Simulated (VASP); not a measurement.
# CaF2 (Fm-3m) in VASP: notebook, part 3 of 3

VASP 6.6.1. The steps go on from the part before.

### Step 4. Single point, PBE+D4

This run uses another cell than the first one, of 13.58 Å³/atom.

Contents of INCAR:

```
PREC = Accurate
ENCUT = 600
EDIFF = 1E-6
ISMEAR = -1
SIGMA = 0.05
LREAL = F
LASPH = T
NELM = 120
ALGO = Normal
ISIF = 2
LWAVE = F
LCHARG = F
GGA = PE
IVDW = 13
NBANDS = 19
GGA_COMPAT = F
```

Contents of KPOINTS:

```
regular mesh
0
Gamma
  8 8 8
```

Contents of POSCAR:

```
CaF2
1.0
    0.0000000000      2.7310000000      2.7310000000
    2.7310000000      0.0000000000      2.7310000000
    2.7310000000      2.7310000000      0.0000000000
Ca F
1 2
Direct
    0.0000000000      0.0000000000      0.0000000000
    0.7500000000      0.7500000000      0.7500000000
    0.2500000000      0.2500000000      0.2500000000
```

Potentials or basis: VASP PAW PBE potentials, release 64 (Ca_sv, F).

Run with:

```sh
$ cat potpaw_PBE.64/Ca_sv/POTCAR potpaw_PBE.64/F/POTCAR > POTCAR
$ mpirun -np 1 vasp_std > vasp.out
```

OUTCAR:

```text
PREC = Accurate
   ENCUT = 600
   EDIFF = 1E-6
   ISMEAR = -1
   LREAL = F
   LASPH = T
   NELM = 120
   ISIF = 2
   GGA = PE
   IVDW = 13

 ion  position               nearest neighbor table
   1  0.000  0.000  0.000-   2 2.37   2 2.37   2 2.37   2 2.37   3 2.37   3 2.37   3 2.37   3 2.37

   2  0.750  0.750  0.750-   1 2.37   1 2.37   1 2.37   1 2.37
   3  0.250  0.250  0.250-   1 2.37   1 2.37   1 2.37   1 2.37

  LATTYP: Found a face centered cubic cell.
 ALAT       =     5.4620000000

  Lattice vectors:

 A1 = (   0.0000000000,   2.7310000000,   2.7310000000)
 A2 = (   2.7310000000,   0.0000000000,   2.7310000000)
 A3 = (   2.7310000000,   2.7310000000,   0.0000000000)

Analysis of symmetry for initial positions (statically):
=====================================================================
 Subroutine PRICEL returns:
 Original cell was already a primitive cell.

 Routine SETGRP: Setting up the symmetry group for a
 face centered cubic supercell.

 Subroutine GETGRP returns: Found 48 space group operations
 (whereof 48 operations were pure point group operations)
 out of a pool of 48 trial point group operations.

The static configuration has the point symmetry O_h .

Analysis of symmetry for dynamics (positions and initial velocities):
=====================================================================
 Subroutine PRICEL returns:
 Original cell was already a primitive cell.

 Routine SETGRP: Setting up the symmetry group for a
 face centered cubic supercell.

 Subroutine GETGRP returns: Found 48 space group operations
 (whereof 48 operations were pure point group operations)
 out of a pool of 48 trial point group operations.

The dynamic configuration has the point symmetry O_h .

 Subroutine INISYM returns: Found 48 space group operations
 (whereof 48 operations are pure point group operations),
 and found     1 'primitive' translations

----------------------------------------------------------------------------------------

                                     Primitive cell

  volume of cell :      40.7376

  direct lattice vectors                    reciprocal lattice vectors
     0.000000000  2.731000000  2.731000000    -0.183083120  0.183083120  0.183083120
     2.731000000  0.000000000  2.731000000     0.183083120 -0.183083120  0.183083120
     2.731000000  2.731000000  0.000000000     0.183083120  0.183083120 -0.183083120

  length of vectors
     3.862217239  3.862217239  3.862217239     0.317109265  0.317109265  0.317109265

  position of ions in fractional coordinates (direct lattice)
     0.000000000  0.000000000  0.000000000
     0.750000000  0.750000000  0.750000000
     0.250000000  0.250000000  0.250000000

  ion indices of the primitive-cell ions
   primitive index   ion index
                 1           1
                 2           2
                 3           3

----------------------------------------------------------------------------------------

 KPOINTS: regular mesh

Automatic generation of k-mesh.
 Grid dimensions read from file:
 generate k-points for:    8    8    8

 Generating k-lattice:

  Cartesian coordinates                     Fractional coordinates (reciprocal lattice)
    -0.022885390  0.022885390  0.022885390     0.125000000  0.000000000  0.000000000
     0.022885390 -0.022885390  0.022885390     0.000000000  0.125000000  0.000000000
     0.022885390  0.022885390 -0.022885390     0.000000000  0.000000000  0.125000000

  Length of vectors
     0.039638658  0.039638658  0.039638658

  Shift w.r.t. Gamma in fractional coordinates (k-lattice)
     0.000000000  0.000000000  0.000000000

 Subroutine IBZKPT returns following result:
 ===========================================

 Found     29 irreducible k-points:

 Following reciprocal coordinates:
            Coordinates               Weight
  0.000000  0.000000  0.000000      1.000000
  0.125000  0.000000  0.000000      8.000000
  0.250000  0.000000  0.000000      8.000000
  0.375000  0.000000  0.000000      8.000000
  0.500000  0.000000  0.000000      4.000000
  0.125000  0.125000  0.000000      6.000000
[... 16 lines left out ...]
  0.500000  0.250000  0.125000     48.000000
 -0.375000  0.250000  0.125000     24.000000
 [... further k-points ...]
   k-points           NKPTS =     29   k-points in BZ     NKDIM =     29   number of bands    NBANDS=     19
   number of dos      NEDOS =    301   number of ions     NIONS =      3
   total plane-waves  NPLWV =  32768
   dimension x,y,z NGX =    32 NGY =   32 NGZ =   32
   dimension x,y,z NGXF=    64 NGYF=   64 NGZF=   64
   ions per type =               1   2
   NGX,Y,Z   is equivalent  to a cutoff of  13.77, 13.77, 13.77 a.u.
   NGXF,Y,Z  is equivalent  to a cutoff of  27.55, 27.55, 27.55 a.u.
 SYSTEM =  unknown system
   PREC   = accura    normal or accurate (medium, high low for compatibility)
   ISTART =      0    job   : 0-new  1-cont  2-samecut
   ICHARG =      2    charge: 1-file 2-atom 10-const
   ISPIN  =      1    spin polarized calculation?
   LNONCOLLINEAR =      F non collinear calculations
   LSORBIT =      F    spin-orbit coupling
   LASPH  =      T    aspherical Exc in radial PAW
   ENCUT  =  600.0 eV  44.10 Ry    6.64 a.u.   7.71  7.71  7.71*2*pi/ulx,y,z
   NELM   =    120;   NELMIN=  2; NELMDL= -5     # of ELM steps
   EDIFF  = 0.1E-05   stopping-criterion for ELM
   LREAL  =      F    real-space projection
   EDIFFG = 0.1E-04   stopping-criterion for IOM
   NSW    =      0    number of steps for IOM
   IBRION =     -1    ionic relax: 0-MD 1-quasi-New 2-CG
   NFREE  =      0    steps in history (QN), initial steepest desc. (CG)
   ISIF   =      2    stress and relaxation
   ISYM   =      2    0-nonsym 1-usesym 2-fastsym
   POTIM  = 0.5000    time-step for ionic-motion
   TEBEG  =    0.0;   TEEND  =   0.0 temperature during run
   PSTRESS=    0.0 pullay stress
   NELECT =      24.0000    total number of electrons
   NUPDOWN=      -1.0000    fix difference up-down
   EMIN   =  10.00;   EMAX   =-10.00  energy-range for DOS
   EFERMI =   0.00;   METHOD = LEGACY
   ISMEAR =    -1;   SIGMA  =   0.05  broadening in eV -4-tet -1-fermi 0-gaus
   EFERMI_NEDOS =   21; number of points for ismear=-14 and -15
   IALGO  =     38    algorithm
   IMIX   =      4    mixing-type and parameters
     AMIX     =   0.40;   BMIX     =  1.00
     AMIX_MAG =   1.60;   BMIX_MAG =  1.00
  volume/ion in A,a.u.               =      13.58        91.64
  Fermi-wavevector in a.u.,A,eV,Ry     =   1.372398  2.593457 25.626266  1.883477
  Thomas-Fermi vector in A             =   2.498009
   LORBIT       =      0    0 simple, 1 ext, 2 COOP (PROOUT), +10 PAW based schemes
   GGA     = PE    functional components
   LHFCALC =     F    Hartree Fock is set to
   AEXX    =    0.0000 exact exchange contribution
   IVDW    =    13    specifies the selected vdW correction
   LEPSILON=     F    determine dielectric tensor
   LRPA    =     F    only Hartree local field effects (RPA)
 non-spin polarized calculation
  energy-cutoff  :      600.00
  volume of cell :       40.74
 maximum number of plane-waves:      1380
   NGX = 15   NGY = 15   NGZ = 15

 number of electron      23.9999989 magnetization

 Free energy of the ion-electron system (eV)
  ---------------------------------------------------
  ext. energy  EPLUGINS =         0.00000000
  ---------------------------------------------------
  free energy    TOTEN  =       -17.33337242 eV

  energy without entropy =      -17.33337242  energy(sigma->0) =      -17.33337242

 E-fermi :   0.1759     XC(G=0):  -9.6313

 val. band max:       -0.9717776692   @ k =   0.5000   0.5000   0.0000
 cond. band min:       6.3085568976   @ k =   0.0000   0.0000   0.0000
 fundamental gap:      7.2803345668
 Fermi energy:         0.1758683247

 k-point     1 :       0.0000    0.0000    0.0000
  band No.  band energies     occupation
      1     -36.9954      2.00000
      2     -20.9065      2.00000
      3     -20.1349      2.00000
      4     -17.9347      2.00000
      5     -17.9347      2.00000
      6     -17.9347      2.00000
[... 11 lines left out ...]
     18      10.2560      0.00000
     19      15.9781      0.00000
[... 485 lines left out ...]
 k-point    24 :      -0.3750    0.2500    0.1250
  band No.  band energies     occupation
      1     -36.9564      2.00000
      2     -20.9604      2.00000
      3     -20.7339      2.00000
      4     -18.0013      2.00000
      5     -17.7784      2.00000
      6     -17.5264      2.00000
[... 11 lines left out ...]
     18      11.5479      0.00000
     19      13.2232      0.00000

 [... further k-points ...]

------------------------ aborting loop because EDIFF is reached ----------------------------------------

  DFT-D4 for vdW energy calculation

  Edisp (eV):   -0.30669

  FORCE on cell =-STRESS in cart. coord.  units (eV):
  Direction    XX          YY          ZZ          XY          YZ          ZX
  --------------------------------------------------------------------------------------
  -------------------------------------------------------------------------------------
  Total       0.29692     0.29692     0.29692    -0.00000     0.00000     0.00000
  in kB      11.67773    11.67773    11.67773    -0.00000     0.00000     0.00000
  external pressure =       11.68 kB  Pullay stress =        0.00 kB

 VOLUME and BASIS-vectors are now :
 -----------------------------------------------------------------------------
  energy-cutoff  :      600.00
  volume of cell :       40.74
      direct lattice vectors                 reciprocal lattice vectors
     0.000000000  2.731000000  2.731000000    -0.183083120  0.183083120  0.183083120
     2.731000000  0.000000000  2.731000000     0.183083120 -0.183083120  0.183083120
     2.731000000  2.731000000  0.000000000     0.183083120  0.183083120 -0.183083120

 POSITION                                       TOTAL-FORCE (eV/Angst)
 -----------------------------------------------------------------------------------
      0.00000      0.00000      0.00000         0.000000      0.000000     -0.000000
      4.09650      4.09650      4.09650         0.000000      0.000000      0.000000
      1.36550      1.36550      1.36550        -0.000000     -0.000000     -0.000000
 -----------------------------------------------------------------------------------
    total drift:                                0.000000     -0.000000      0.000000

  FREE ENERGIE OF THE ION-ELECTRON SYSTEM (eV)
  ---------------------------------------------------
  free  energy   TOTEN  =       -17.6400642222 eV

  energy  without entropy=      -17.6400642222  energy(sigma->0) =      -17.64006422
```

OSZICAR:

```text
N       E                     dE             d eps       ncg     rms          rms(c)
DAV:   1     0.227299899314E+03    0.22730E+03   -0.14659E+04  1102   0.143E+03
DAV:   2    -0.615607057534E+01   -0.23346E+03   -0.22580E+03  1312   0.367E+02
DAV:   3    -0.182081955982E+02   -0.12052E+02   -0.11991E+02  1269   0.883E+01
DAV:   4    -0.186306992143E+02   -0.42250E+00   -0.42122E+00  1720   0.127E+01
DAV:   5    -0.186340076149E+02   -0.33084E-02   -0.33083E-02  1245   0.130E+00    0.800E+00
DAV:   6    -0.173123778368E+02    0.13216E+01   -0.55017E+00  1177   0.161E+01    0.300E+00
DAV:   7    -0.173108489396E+02    0.15289E-02   -0.11674E-01  1281   0.342E+00    0.172E+00
DAV:   8    -0.173302934098E+02   -0.19444E-01   -0.41401E-02  1188   0.221E+00    0.228E-01
DAV:   9    -0.173324630081E+02   -0.21696E-02   -0.71976E-03  1341   0.635E-01    0.129E-01
DAV:  10    -0.173333587815E+02   -0.89577E-03   -0.17873E-03  1151   0.333E-01    0.241E-02
DAV:  11    -0.173333716685E+02   -0.12887E-04   -0.13900E-04  1274   0.954E-02    0.144E-02
DAV:  12    -0.173333722462E+02   -0.57772E-06   -0.18291E-05  1358   0.433E-02    0.263E-03
DAV:  13    -0.173333724155E+02   -0.16930E-06   -0.38723E-06  1232   0.171E-02
   1 F= -.17640064E+02 E0= -.17640064E+02  d E =-.903047E-11
```

It took 34 s on 1 thread of Intel Xeon 8259CL, shared host; peak memory 0.18 GiB.

What came out:

```yaml
Free_energy: -17.6401 eV
Pressure: 1.2 GPa
Band_gap_on_the_k_mesh: 7.28 eV (least direct gap 7.54 eV)
Dispersion_energy_per_atom: -0.102 eV
```

A k mesh can miss the band edges. PBE gaps usually lie below the measured ones, often by a third to a half.

### Step 5. Summary

| level | cell | gap on the mesh (eV) | pressure (GPa) |
| --- | --- | --- | --- |
| BLYP | a = 3.836 Å, angles 60.0°, 3 atoms | 7.52 | 6.3 |
| SVWN5 | a = 3.836 Å, angles 60.0°, 3 atoms | 7.03 | -4.8 |
| PBE+D4 | a = 3.862 Å, angles 60.0°, 3 atoms | 7.28 | 1.2 |

Alike in all rows: task single point; potentials or basis VASP PAW PBE potentials, release 64 (Ca_sv, F); no spin polarisation; k mesh 8 × 8 × 8; cutoff (eV) 600; smearing fermi-dirac 0.05 eV.

Caveats: the PAW data sets were made with another functional, which shifts forces and pressure a little (at least some runs); the cell stands under pressure (at least some runs); the cell stands under tension (at least some runs).

Total energies depend on the potentials used, so only differences within one code and one set of settings carry meaning.
